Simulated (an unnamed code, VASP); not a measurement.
# Y: VASP beside the unnamed code

File INCAR:

```
SYSTEM = Y
PREC = Accurate ; ENCUT = 520
EDIFF = 1E-7 ; ISMEAR = -1
SIGMA = 0.05 ; LREAL = .FALSE.
LASPH = .TRUE. ; NELM = 100
ALGO = Normal ; ISIF = 2
LWAVE = .FALSE. ; LCHARG = .TRUE.
LDIPOL = .TRUE. ; IDIPOL = 3
DIPOL = 0.5 0.5 0.500 ; GGA = PE
LELF = .TRUE. ; LVHAR = .TRUE.
LVACPOTAV = .TRUE. ; NBANDS = 42
```

File KPOINTS:

```
Automatic mesh
0
G
  10 7 1
  0 0 0
```

Contents of POSCAR:

```
Y
1.0
    3.6580181829      0.0000000000      0.0000000000
    0.0000000000      5.6733912590      0.0000000000
    0.0000000000      0.0000000000     23.3919000000
Y
6
Direct
    0.7500000000      0.7500000000      0.3419997468
    0.2500000000      0.2500000000      0.3871426766
    0.2500000000      0.7500000000      0.4774285351
    0.7500000000      0.2500000000      0.5225714649
    0.7500000000      0.7500000000      0.6128573234
    0.2500000000      0.2500000000      0.6580002532
```

Input for the unnamed code:

```yaml
crystal:
  lattice:
    - [3.6580181829, 0.0, 0.0]
    - [0.0, 5.673391259, 0.0]
    - [0.0, 0.0, 23.3919]
  atoms:
    - { symbol: "Y", position: [0.75, 0.75, 0.3419997468] }
    - { symbol: "Y", position: [0.25, 0.25, 0.3871426766] }
    - { symbol: "Y", position: [0.25, 0.75, 0.4774285351] }
    - { symbol: "Y", position: [0.75, 0.25, 0.5225714649] }
    - { symbol: "Y", position: [0.75, 0.75, 0.6128573234] }
    - { symbol: "Y", position: [0.25, 0.25, 0.6580002532] }
kpoints:
  mp_grid: { grid: [10, 7, 1] }
scf:
  occupations: { method: fermi_dirac, width: 0.05 }
hamiltonian:
  xc: pbe
  pseudopotentials: { kind: all_electron, lapw: { basis_error: 0.001 } }
output:
  forces: true
  stress: true
  eigenvalues: true
  populations: true
  dos: { projected: true, de: 0.2, e_range: [-14, 8] }
efield:
  axis: 3
  amplitude: 0
  dipole_correction: true
```

Alike in both runs: task single point; functional PBE; k mesh 10 × 7 × 1; occupations fermi-dirac, width 0.05 eV; no spin polarisation.

|  | VASP | unnamed code |
| --- | --- | --- |
| version | VASP 6.6.1 | unnamed code |
| potentials or method | VASP PAW PBE potentials, release 64 (Y_sv), cutoff 520 eV | all-electron LAPW, scalar-relativistic |

The unnamed code gave:

- rms of the force components (eV/Å): 0.141

Question: What did VASP give for the same quantities?

Answer: rms of the force components (eV/Å): 0.143.

Atom by atom the forces differ by 0.003 eV/Å (rms over components). The unnamed code ran all-electron here, and VASP with PAW potentials.

Cost of the runs:

- unnamed code: 122 s of wall time on 2 threads of an Arm Neoverse V1, started by `dft run input.yaml --threads 2 --pin off --max-ram 5120MiB --backend cpu --events-out ev --progress --plain --runs-dir out`.

Each time is that of a single run on a shared host, so it is rough. A run may also have computed things that aren't shown. The unnamed code was a development build. These times show the scale of the cost.
